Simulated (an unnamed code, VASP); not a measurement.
**B2O in VASP and in the unnamed code**

The input INCAR:

```
PREC = Accurate
ENCUT = 520
EDIFF = 1E-7
ISMEAR = 0
SIGMA = 0.15
LREAL = F
LASPH = T
NELM = 80
ALGO = Normal
ISIF = 2
LWAVE = F
LCHARG = T
GGA = PE
IVDW = 12
LELF = T
LVHAR = T
NBANDS = 21
```

Contents of KPOINTS:

```
Automatic mesh
0
Gamma
  21 21 6
```

File POSCAR:

```
B2O
1.0
    2.7153989578      0.0000000000      0.0000000000
   -1.3576994789      2.3516044789      0.0000000000
    0.0000000000      0.0000000000      9.5258910839
B O
4 2
Direct
    0.0000000000      0.0000000000      0.4099026039
    0.0000000000      0.0000000000      0.5900973961
    0.6666666667      0.3333333333      0.0293462865
    0.3333333333      0.6666666667      0.9706537135
    0.6666666667      0.3333333333      0.3525784977
    0.3333333333      0.6666666667      0.6474215023
```

Input for the unnamed code:

```yaml
crystal:
  lattice:
    - [2.7153989578, 0.0, 0.0]
    - [-1.3576994789, 2.3516044789, 0.0]
    - [0.0, 0.0, 9.5258910839]
  atoms:
    - { symbol: B, position: [0.0, 0.0, 0.4099026039] }
    - { symbol: B, position: [0.0, 0.0, 0.5900973961] }
    - { symbol: B, position: [0.6666666667, 0.3333333333, 0.0293462865] }
    - { symbol: B, position: [0.3333333333, 0.6666666667, 0.9706537135] }
    - { symbol: O, position: [0.6666666667, 0.3333333333, 0.3525784977] }
    - { symbol: O, position: [0.3333333333, 0.6666666667, 0.6474215023] }
basis:
  ecutwfc: 520.0
kpoints:
  mp_grid: { grid: [21, 21, 6] }
hamiltonian:
  xc: pbe
  dispersion: d3bj
scf:
  occupations: { method: gaussian, width: 0.15 }
output:
  forces: true
  stress: true
  eigenvalues: true
```

Alike in both runs: task single point; functional PBE; dispersion D3(BJ); k mesh 21 × 21 × 6; occupations gaussian, width 0.15 eV; no spin polarisation.

|  | VASP | unnamed code |
| --- | --- | --- |
| version | VASP 6.6.1 | unnamed code |
| potentials or method | VASP PAW PBE potentials, release 64 (B, O) | scalar-relativistic, plane waves, PAW |
| plane-wave cutoff (eV) | 520 | 520 |
| valence electrons in the cell | 24 | 24 |

```csv
,VASP,unnamed code,unnamed code less VASP
gap on the k mesh at the Fermi level (eV),none,none,-
pressure (GPa),-18.6,-18.7,-0.07
"traceless stress, the component that is largest in VASP (GPa)",14.87,15.11,+0.238
rms of the force components (eV/Å),0.652,0.653,+0.0002
```

Atom by atom the forces differ by 0.009 eV/Å (rms over components). A gap of «none» marks a metal or a gap that the smearing closes.

Cost of the runs:

|  | VASP | unnamed code |
| --- | --- | --- |
| wall time | not given | 10 s |
| run on | 1 core | 2 threads |
| processor | AMD EPYC 9R45 (Zen 5) | Arm Neoverse V1 |
| launch command | `mpirun -np 1 vasp_std > vasp.out` | `dft run input.yaml --threads 2 --pin off --max-ram 4096MiB --backend cpu --events-out ev --progress --plain --runs-dir out` |

Each time is that of a single run on a host shared with other jobs, which can slow it. A time includes anything else that the run computed. The unnamed code was a development build. These times show the scale of the cost.
